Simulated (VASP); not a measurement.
# MgO (Immm) in VASP: further runs

The runs below take MgO through single point, relaxation of the atoms, with LDA.

Everything below comes from runs of VASP 6.6.1. Logs are shortened: lines on timing, memory, paths and dates and some standing lists are left out, and cuts for length are marked.

## (1) The cell of the first run

The structure is orthorhombic, space group Immm (No. 71). Conventional cell: a = 2.913 Å, b = 2.960 Å, c = 4.119 Å, α = 90.00°, β = 90.00°, γ = 90.00°. Mg (site symmetry mmm) has 6 O at 2.06 to 2.08 Å within 2.7 Å. Within 2.7 Å of O (site symmetry mmm) lie 6 Mg at 2.06 to 2.08 Å.

## (2) Single point, LDA (strained cell)

Input file INCAR:

```
SYSTEM = MgO
  PREC = Accurate
  ENCUT = 600
  EDIFF = 1E-6
  ISMEAR = 0
  SIGMA = 0.02
  LREAL = .FALSE.
  LASPH = .TRUE.
  NELM = 120
  ALGO = Normal
  ISIF = 2
  LWAVE = .FALSE.
  LCHARG = .TRUE.
  LELF = .TRUE.
  LVHAR = .TRUE.
  NBANDS = 11
  GGA_COMPAT = .FALSE.
```

Input file KPOINTS:

```
Automatic mesh
0
G
  8 8 8
  0 0 0
```

Input file POSCAR:

```
MgO
1.0
    0.0166426163      2.0761663841      2.0595237678
    2.0761663841      0.0166426163      2.0595237678
    2.0928090005      2.0928090005      0.0000000001
Mg O
1 1
Direct
    0.0000000000      0.0000000000      0.0000000000
    0.5000000000      0.5000000000      0.5000000000
```

Potentials or basis: VASP PAW LDA potentials, release 64 (Mg, O).

On the command line:

```console
> cat potpaw_LDA.64/Mg/POTCAR potpaw_LDA.64/O/POTCAR > POTCAR
> mpirun -np 1 vasp_std > vasp.out
```

OUTCAR:

```text
SYSTEM = MgO
   PREC = Accurate
   ENCUT = 600
   EDIFF = 1E-6
   ISMEAR = 0
   LREAL = .FALSE.
   LASPH = .TRUE.
   NELM = 120
   ISIF = 2

 ion  position               nearest neighbor table
   1  0.000  0.000  0.000-   2 2.06   2 2.06   2 2.08   2 2.08   2 2.08   2 2.08
   2  0.500  0.500  0.500-   1 2.06   1 2.06   1 2.08   1 2.08   1 2.08   1 2.08

  LATTYP: Found a body centered orthorhombic cell.
 ALAT       =     2.9126064445
 B/A-ratio  =     1.0161616162
 C/A-ratio  =     1.4142135623

  Lattice vectors:

 A1 = (   2.0761663842,   0.0166426164,  -2.0595237677)
 A2 = (  -2.0761663841,  -0.0166426163,  -2.0595237678)
 A3 = (   0.0166426163,   2.0761663841,   2.0595237678)

Analysis of symmetry for initial positions (statically):
=====================================================================
 Subroutine PRICEL returns:
 Original cell was already a primitive cell.

 Routine SETGRP: Setting up the symmetry group for a
 body centered orthorhombic supercell.

 Subroutine GETGRP returns: Found  8 space group operations
 (whereof  8 operations were pure point group operations)
 out of a pool of  8 trial point group operations.

The static configuration has the point symmetry D_2h.

Analysis of symmetry for dynamics (positions and initial velocities):
=====================================================================
 Subroutine PRICEL returns:
 Original cell was already a primitive cell.

 Routine SETGRP: Setting up the symmetry group for a
 body centered orthorhombic supercell.

 Subroutine GETGRP returns: Found  8 space group operations
 (whereof  8 operations were pure point group operations)
 out of a pool of  8 trial point group operations.

The dynamic configuration has the point symmetry D_2h.

 Subroutine INISYM returns: Found  8 space group operations
 (whereof  8 operations are pure point group operations),
 and found     1 'primitive' translations

----------------------------------------------------------------------------------------

                                     Primitive cell

  volume of cell :      17.7539

  direct lattice vectors                    reciprocal lattice vectors
     0.016642616  2.076166384  2.059523768    -0.242774571  0.242774571  0.242774571
     2.076166384  0.016642616  2.059523768     0.242774571 -0.242774571  0.242774571
     2.092809000  2.092809000  0.000000000     0.238913346  0.238913346 -0.242774571

  length of vectors
     2.924445585  2.924445585  2.959678872     0.420497892  0.420497892  0.416051278

  position of ions in fractional coordinates (direct lattice)
     0.000000000  0.000000000  0.000000000
     0.500000000  0.500000000  0.500000000

  ion indices of the primitive-cell ions
   primitive index   ion index
[... 87 lines left out ...]
   EMIN   =  10.00;   EMAX   =-10.00  energy-range for DOS
   EFERMI =   0.00;   METHOD = LEGACY
   ISMEAR =     0;   SIGMA  =   0.02  broadening in eV -4-tet -1-fermi 0-gaus
   EFERMI_NEDOS =   21; number of points for ismear=-14 and -15
   IALGO  =     38    algorithm
   IMIX   =      4    mixing-type and parameters
     AMIX     =   0.40;   BMIX     =  1.00
     AMIX_MAG =   1.60;   BMIX_MAG =  1.00
  volume/ion in A,a.u.               =       8.88        59.90
  Fermi-wavevector in a.u.,A,eV,Ry     =   1.255087  2.371770 21.432480  1.575243
  Thomas-Fermi vector in A             =   2.388860
   LORBIT       =      0    0 simple, 1 ext, 2 COOP (PROOUT), +10 PAW based schemes
   GGA     = CA    functional components
   LHFCALC =     F    Hartree Fock is set to
   AEXX    =    0.0000 exact exchange contribution
   IVDW    =     0    specifies the selected vdW correction
   LEPSILON=     F    determine dielectric tensor
   LRPA    =     F    only Hartree local field effects (RPA)
 non-spin polarized calculation
 Gauss-broadening in eV      SIGMA  =   0.02
  energy-cutoff  :      600.00
  volume of cell :       17.75
 maximum number of plane-waves:       607
   NGX = 11   NGY = 11   NGZ = 11

 number of electron       7.9999999 magnetization

 Free energy of the ion-electron system (eV)
  ---------------------------------------------------
  ext. energy  EPLUGINS =         0.00000000
  ---------------------------------------------------
  free energy    TOTEN  =       -13.44595379 eV

  energy without entropy =      -13.44595379  energy(sigma->0) =      -13.44595379

 E-fermi :   3.5339     XC(G=0): -11.8398

 val. band max:        3.3454109684   @ k =   0.0000   0.0000   0.0000
 cond. band min:       8.4437809058   @ k =   0.0000   0.0000   0.0000
 fundamental gap:      5.0983699374
 Fermi energy:         3.5338963336

 k-point     1 :       0.0000    0.0000    0.0000
  band No.  band energies     occupation
      1     -14.0001      2.00000
      2       3.2205      2.00000
      3       3.2644      2.00000
      4       3.3454      2.00000
      5       8.4438      0.00000
      6      18.8138      0.00000
      7      19.1446      0.00000
      8      19.2930      0.00000
      9      23.2368      0.00000
     10      24.8172      0.00000
     11      25.0864      0.00000
[... 309 lines left out ...]
 k-point    24 :       0.2500    0.0000    0.1250
  band No.  band energies     occupation
      1     -13.3724      2.00000
      2       0.9331      2.00000
      3       2.7157      2.00000
      4       2.7548      2.00000
      5      10.9076      0.00000
      6      15.5593      0.00000
      7      19.7100      0.00000
      8      20.2896      0.00000
      9      21.4727      0.00000
     10      25.4582      0.00000
     11      27.6644      0.00000

 [... further k-points ...]

------------------------ aborting loop because EDIFF is reached ----------------------------------------

  FORCE on cell =-STRESS in cart. coord.  units (eV):
  Direction    XX          YY          ZZ          XY          YZ          ZX
  --------------------------------------------------------------------------------------
  -------------------------------------------------------------------------------------
  Total       -0.0313572     -0.0313572      0.1880245     -0.2754558     -0.0000000     -0.0000000
  in kB       -2.8297934     -2.8297934     16.9680486    -24.8581826     -0.0000000     -0.0000000
  external PRESSURE =       3.7694873 kB  Pullay stress =       0.0000000 kB

 VOLUME and BASIS-vectors are now :
 -----------------------------------------------------------------------------
  energy-cutoff  :      600.00
  volume of cell :       17.75
      direct lattice vectors                 reciprocal lattice vectors
     0.016642616  2.076166384  2.059523768    -0.242774571  0.242774571  0.242774571
     2.076166384  0.016642616  2.059523768     0.242774571 -0.242774571  0.242774571
     2.092809000  2.092809000  0.000000000     0.238913346  0.238913346 -0.242774571

 POSITION                                       TOTAL-FORCE (eV/Angst)
 -----------------------------------------------------------------------------------
      0.00000      0.00000      0.00000         0.000000     -0.000000      0.000000
      2.09281      2.09281      2.05952         0.000000      0.000000     -0.000000
 -----------------------------------------------------------------------------------
    total drift:                               -0.000000     -0.000000      0.000000

  FREE ENERGIE OF THE ION-ELECTRON SYSTEM (eV)
  ---------------------------------------------------
  free  energy   TOTEN  =       -13.4459537898 eV

  energy  without entropy=      -13.4459537898  energy(sigma->0) =      -13.44595379
```

stdout:

```text
POSCAR found type information on POSCAR MgO
 POSCAR found :  2 types and       2 ions
 scaLAPACK will be used
 LDA part: xc-table for (Slater(with rela. corr.)+CA(PZ))
 , standard interpolation
 POSCAR, INCAR and KPOINTS ok, starting setup
 FFT: planning ... GRIDC
 FFT: planning ... GRID_SOFT
 FFT: planning ... GRID
 WAVECAR not read
 entering main loop
```

Wall time 10 s (1 thread of Intel Xeon Platinum 8259CL at 2.50GHz (Skylake/Cascade Lake), shared host); peak memory 0.14 GiB.

What came out:

```
Free energy            : -13.4460 eV
Pressure               : 0.4 GPa
Band gap on the k mesh : 5.10 eV
```

Stress tensor (GPa, compression positive):
```
-0.28 -2.49  0.00
-2.49 -0.28  0.00
 0.00  0.00  1.70
```

Caveat: the cell differs from its parent crystal (strained cell).

## (3) Single point, LDA (strained cell)

Input file INCAR:

```
ALGO = Normal
EDIFF = 1E-6
ENCUT = 600
GGA = CA
GGA_COMPAT = F
ISIF = 2
ISMEAR = 0
LASPH = T
LCHARG = T
LELF = T
LREAL = F
LVHAR = T
LWAVE = F
NBANDS = 11
NELM = 120
PREC = Accurate
SIGMA = 0.02
```

Input file KPOINTS:

```
k-points
0
Gamma
  8 8 8
```

Input file POSCAR:

```
MgO
1.0
    0.0125571284      2.0720808962      2.0595237678
    2.0720808962      0.0125571284      2.0595237678
    2.0846380246      2.0846380246      0.0000000000
Mg O
1 1
Direct
    0.0000000000      0.0000000000      0.0000000000
    0.5000000000      0.5000000000      0.5000000000
```

Potentials or basis: VASP PAW LDA potentials, release 64 (Mg, O).

On the command line:

```console
> cat potpaw_LDA.64/Mg/POTCAR potpaw_LDA.64/O/POTCAR > POTCAR
> mpirun -np 1 vasp_std > vasp.out
```

Wall time 10 s (1 thread of Intel Xeon Platinum 8259CL at 2.50GHz (Skylake/Cascade Lake), shared host); peak memory 0.14 GiB.

The run converged. Its results:

```yaml
Free_energy: -13.4467 eV
Pressure: 1.1 GPa
Band_gap_on_the_k_mesh: 5.16 eV
```

Stress tensor (GPa, compression positive):
```
 0.57 -1.89  0.00
-1.89  0.57  0.00
 0.00  0.00  2.10
```

Levels at points of the mesh, in eV from the valence-band top:
| k point | band 1 | band 2 | band 3 | band 4 | band 5 | band 6 | band 7 | band 8 |
| --- | --- | --- | --- | --- | --- | --- | --- | --- |
| (0.00, 0.00, 0.00) | -17.35 | -0.10 | -0.06 | 0.00 | 5.16 | 15.57 | 15.82 | 15.93 |
| (0.50, 0.00, 0.00) | -15.83 | -4.98 | -0.84 | -0.78 | 7.99 | 13.04 | 16.29 | 16.56 |
| (0.50, 0.50, 0.00) | -15.55 | -4.42 | -1.60 | -1.44 | 8.83 | 10.26 | 13.48 | 19.25 |
| (0.00, 0.00, 0.50) | -15.87 | -5.02 | -0.77 | -0.74 | 8.08 | 12.90 | 16.60 | 16.61 |
| (0.50, 0.00, 0.50) | -15.57 | -4.45 | -1.51 | -1.48 | 8.91 | 10.26 | 13.40 | 19.39 |

Caveat: the cell differs from its parent crystal (strained cell).

## (4) Single point, LDA (strained cell)

Input file INCAR:

```
SYSTEM = MgO
PREC     = Accurate       ! precision mode
ENCUT    = 600            ! plane-wave cutoff, eV
EDIFF    = 1E-6           ! SCF threshold, eV
ISMEAR   = 0              ! smearing method
SIGMA    = 0.02           ! smearing width, eV
LREAL    = .False.        ! projectors in reciprocal space
LASPH    = .True.         ! aspherical terms in the spheres
NELM     = 120            ! most SCF steps
ALGO     = Normal         ! electronic algorithm
ISIF     = 2              ! what is computed and relaxed
LWAVE    = .False.        ! write WAVECAR
LCHARG   = .False.        ! write CHGCAR
NBANDS   = 11             ! bands
GGA_COMPAT= .False.
```

Input file KPOINTS:

```
Automatic mesh
0
Gamma
  8 8 8
  0 0 0
```

Input file POSCAR:

```
MgO
1.0
    0.0149734625      2.0744972303      2.0595237678
    2.0744972303      0.0149734625      2.0595237678
    2.0894706928      2.0894706928      0.0000000000
Mg O
1 1
Direct
    0.0000000000      0.0000000000      0.0000000000
    0.5000000000      0.5000000000      0.5000000000
```

On the command line:

```console
> cat potpaw_LDA.64/Mg/POTCAR potpaw_LDA.64/O/POTCAR > POTCAR
> mpirun -np 1 vasp_std > vasp.out
```

Wall time 9.7 s (1 thread of Intel Xeon Platinum 8259CL at 2.50GHz (Skylake/Cascade Lake), shared host); peak memory 0.14 GiB.

It converged, with:

| Quantity | Value |
| --- | --- |
| Free energy | -13.4463 eV |
| Pressure | 0.7 GPa |
| Band gap on the k mesh | 5.12 eV |

Stress tensor (GPa, compression positive):
```
 0.06 -2.24  0.00
-2.24  0.06  0.00
 0.00  0.00  1.86
```

Levels at points of the mesh, in eV from the valence-band top:
```csv
k point,band 2,band 3,band 4,band 5,band 6,band 7
"(0.00, 0.00, 0.00)",-0.11,-0.07,0.00,5.12,15.51,15.81
"(0.50, 0.00, 0.00)",-4.97,-0.86,-0.79,7.95,13.01,16.22
"(0.50, 0.50, 0.00)",-4.42,-1.62,-1.44,8.80,10.23,13.46
"(0.00, 0.00, 0.50)",-5.03,-0.78,-0.73,8.06,12.85,16.58
"(0.50, 0.00, 0.50)",-4.45,-1.52,-1.48,8.90,10.23,13.35
```

Caveat: the cell differs from its parent crystal (strained cell).

## (5) Relaxation of the atoms, LDA (strained cell)

Input file INCAR:

```
ALGO = Normal
EDIFF = 1E-7
EDIFFG = -0.002
ENCUT = 520
GGA_COMPAT = False
IBRION = 2
ISIF = 2
ISMEAR = 0
LASPH = True
LCHARG = False
LREAL = False
LWAVE = False
NELM = 120
NELMIN = 4
NSW = 60
PREC = Accurate
SIGMA = 0.02
```

Input file KPOINTS:

```
k-points
0
Gamma
  8 8 8
```

Input file POSCAR:

```
MgO
1.0
    0.0166426163      2.0761663841      2.0595237678
    2.0761663841      0.0166426163      2.0595237678
    2.0928090005      2.0928090005      0.0000000000
Mg O
1 1
Direct
    0.0000000000      0.0000000000      0.0000000000
    0.5000000000      0.5000000000      0.5000000000
```

On the command line:

```console
> cat potpaw_LDA.64/Mg/POTCAR potpaw_LDA.64/O/POTCAR > POTCAR
> mpirun -np 1 vasp_std > vasp.out
```

It took 7.5 s on 1 thread of Intel Xeon Platinum 8259CL at 2.50GHz (Skylake/Cascade Lake), shared host; peak memory 0.14 GiB.

Results (log left out):

* Free energy: -13.4424 eV
* Pressure after relaxing: 0.7 GPa
* Band gap on the k mesh: 5.10 eV

Stress tensor (GPa, compression positive):
```
 0.00 -2.49  0.00
-2.49  0.00  0.00
 0.00  0.00  1.98
```

Final structure:
```yaml
crystal:
  lattice:
    - [0.01664, 2.07617, 2.05952]
    - [2.07617, 0.01664, 2.05952]
    - [2.09281, 2.09281, 0.00000]
  atoms:
    - { symbol: Mg, position: [0.00000, 0.00000, 0.00000] }
    - { symbol: O, position: [0.50000, 0.50000, 0.50000] }
```

Levels at points of the mesh, in eV from the valence-band top:
| k point | band 1 | band 2 | band 3 | band 4 | band 5 | band 6 | band 7 | band 8 |
| --- | --- | --- | --- | --- | --- | --- | --- | --- |
| (0.00, 0.00, 0.00) | -17.35 | -0.12 | -0.08 | 0.00 | 5.10 | 15.47 | 15.80 | 15.94 |
| (0.50, 0.00, 0.00) | -15.83 | -4.97 | -0.87 | -0.79 | 7.93 | 13.00 | 16.16 | 16.52 |
| (0.50, 0.50, 0.00) | -15.55 | -4.42 | -1.64 | -1.44 | 8.78 | 10.21 | 13.44 | 19.12 |
| (0.00, 0.00, 0.50) | -15.88 | -5.03 | -0.78 | -0.73 | 8.05 | 12.82 | 16.56 | 16.58 |
| (0.50, 0.00, 0.50) | -15.57 | -4.45 | -1.53 | -1.48 | 8.89 | 10.20 | 13.33 | 19.30 |

Caveat: the cell differs from its parent crystal (strained cell).

## (6) The runs side by side

| task | cell | cutoff (eV) | gap on the mesh (eV) | pressure (GPa) |
| --- | --- | --- | --- | --- |
| single point | a = 2.924, b = 2.924, c = 2.960 Å, angles 59.6, 59.6, 59.7°, 2 atoms | 600 | 5.10 | 0.4 |
| single point | a = 2.922, b = 2.922, c = 2.948 Å, angles 59.7, 59.7, 59.8°, 2 atoms | 600 | 5.16 | 1.1 |
| single point | a = 2.923, b = 2.923, c = 2.955 Å, angles 59.6, 59.6, 59.8°, 2 atoms | 600 | 5.12 | 0.7 |
| relaxation of the atoms | atoms relaxed from a = 2.924, b = 2.924, c = 2.960 Å, angles 59.6, 59.6, 59.7°, 2 atoms | 520 | 5.10 | 0.7 |

Alike in all rows: level LDA; potentials or basis VASP PAW LDA potentials, release 64 (Mg, O); no spin polarisation; k mesh 8 × 8 × 8; smearing gaussian 0.02 eV.

Total energies depend on the potentials used, so only differences within one code and one set of settings carry meaning.
